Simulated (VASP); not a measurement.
MnZn, 2 atoms in the cell. The structure is cubic, space group Pm-3m (No. 221). The conventional cell has a = 3.070 Å, b = 3.070 Å, c = 3.070 Å, α = 90.00°, β = 90.00°, γ = 90.00°. Within 3.5 Å of Mn (site symmetry m-3m) lie 8 Zn at 2.66 Å and 6 Mn at 3.07 Å. Zn (site symmetry m-3m) has 8 Mn at 2.66 Å and 6 Zn at 3.07 Å within 3.5 Å. 

- Program: VASP 6.6.1
- Task: single point
- Functional: PBEsol
- Potentials or basis: VASP PAW PBE potentials, release 64 (Mn_pv, Zn)
- Cutoff: 520 eV
- k mesh: 16 × 16 × 16
- Occupations: gaussian, width 0.15 eV
- Spin: collinear spin, ferromagnetic start
- Starting moments: [3.67, 0.0] μB
- Dipole correction: no
- Further INCAR settings: ALGO = Normal; EDIFF = 1e-06; NBANDS = 24

Potentials or basis: VASP PAW PBE potentials, release 64 (Mn_pv, Zn).

Run with:

```bash
$ cat potpaw_PBE.64/Mn_pv/POTCAR potpaw_PBE.64/Zn/POTCAR > POTCAR
$ mpirun -np 1 vasp_std > vasp.out
```

Hardware: 1 thread of Intel(R) Xeon(R) 6975P-C (Granite Rapids) (shared host).

Estimate the wall time of this run.

Run time: 65 s on 1 thread of Intel(R) Xeon(R) 6975P-C (Granite Rapids), with other jobs on the host, peak memory 0.28 GiB. Counts: scf iterations 14, k points 165.
